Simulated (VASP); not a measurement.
Input of a VASP 6.6.1 run:

The input INCAR:

```
SYSTEM = In3Se
ALGO = Normal ; EDIFF = 1E-7
ENCUT = 520 ; GGA = PE
ISIF = 2 ; ISMEAR = 0
LASPH = .True. ; LCHARG = .False.
LREAL = .False. ; LWAVE = .False.
NBANDS = 30 ; NELM = 80
PREC = Accurate ; SIGMA = 0.1
```

Contents of KPOINTS:

```
k-points
0
Gamma
  12 12 6
  0 0 0
```

The input POSCAR:

```
In3Se
1.0
    4.2688065772      0.0000000000      0.0000000000
   -2.1344032886      3.6968949397      0.0000000000
    0.0000000000      0.0000000000      8.9290856845
In Se
3 1
Direct
    0.0000000000      0.0000000000      0.2827127075
    0.0000000000      0.0000000000      0.7172872925
    0.6666666667      0.3333333333      0.5000000000
    0.0000000000      0.0000000000      0.0000000000
```

Potentials or basis: VASP PAW PBE potentials, release 64 (In_d, Se).

The run is started by

```sh
$ cat potpaw_PBE.64/In_d/POTCAR potpaw_PBE.64/Se/POTCAR > POTCAR
$ mpirun -np 1 vasp_std > vasp.out
```

**Question.** Predict the largest force.

**Answer.** 0.006 eV/Å.

**Question.** Estimate the band gap on the k mesh.

**Answer.** Zero (an odd number of electrons rules out a gap without spin polarisation).

**Question.** Predict the pressure.

**Answer.** 0.0 GPa.

Forces in eV/Å, atoms in the order of the input:
```
In   0.000  0.000  0.006
In   0.000  0.000 -0.006
In   0.000  0.000  0.000
Se   0.000  0.000  0.000
```

Caveat: spin-orbit coupling is left out, which moves the levels of the heavy elements.

Cost: the PBE single point behind this (4 atoms in its input) took 7 min of wall time on one MPI rank of Intel Xeon 8259CL. The host was shared with other jobs, which can slow a run.
